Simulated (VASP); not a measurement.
Runs of VASP 6.6.1 on CuO2 (fluorite type). The structure is that of space group Fm-3m (No. 225), or close to it. The cells are those of the table. 

```csv
level,cell,k mesh,smearing,gap on the mesh (eV),pressure (GPa)
PBE,"a = 3.463 Å, angles 60.0°, 3 atoms",20 × 20 × 20,fermi-dirac 0.0612256 eV,none,-6.6
PBE,"a = 3.485 Å, angles 60.0°, 3 atoms",20 × 20 × 20,fermi-dirac 0.0612256 eV,none,-9.1
PBE,"a = 3.348 Å, angles 60.0°, 3 atoms",20 × 20 × 20,fermi-dirac 0.0612256 eV,none,13.0
PBE,"a = 3.485 Å, angles 60.0°, 3 atoms",13 × 13 × 13,fermi-dirac 0.0612256 eV,none,-8.3
r2SCAN,"a = 3.463 Å, angles 60.0°, 3 atoms",12 × 12 × 12,fermi-dirac 0.1 eV,none,-12.2
r2SCAN,"a = 3.360 Å, angles 60.0°, 3 atoms",12 × 12 × 12,fermi-dirac 0.1 eV,none,3.5
r2SCAN,"a = 3.324 Å, angles 60.0°, 3 atoms",12 × 12 × 12,fermi-dirac 0.1 eV,none,10.9
r2SCAN,"a = 3.429 Å, angles 60.0°, 3 atoms",12 × 12 × 12,fermi-dirac 0.1 eV,none,(a)
r2SCAN,"a = 3.395 Å, angles 60.0°, 3 atoms",12 × 12 × 12,fermi-dirac 0.1 eV,none,(b)
PBE,"a = 3.441 Å, angles 60.0°, 3 atoms",20 × 20 × 20,fermi-dirac 0.0612256 eV,none,-3.3
```

Alike in all rows: task single point; potentials or basis VASP PAW PBE potentials, release 64 (Cu, O); no spin polarisation; cutoff (eV) 520.

Q: Fill in the values left out.

A: (a) -7.9; (b) -2.6.

Caveats: an odd number of electrons without spin polarisation forces a metal; a magnetic or distorted state may lie lower; semilocal functionals often make such compounds metallic where correlation or magnetic order opens a gap, which also shifts bond lengths; the cell stands under tension (at least some runs); the PAW data sets were made with another functional, which shifts forces and pressure a little (at least some runs); the cell stands under pressure (at least some runs).

A gap of «none» marks levels without a gap at the run's occupations.

Wall times with 3 atoms in the input: r2SCAN single point (5 runs), 83 to 98 s each; PBE single point (5 runs), 33 s to 1.9 min each. They ran on one MPI rank of AMD EPYC 9R45 (Zen 5) or Intel Xeon 6975P-C (Granite Rapids). Launch command: `mpirun -np 1 vasp_std > vasp.out`. Each time covers all that its run computed. The hosts were shared with other jobs.
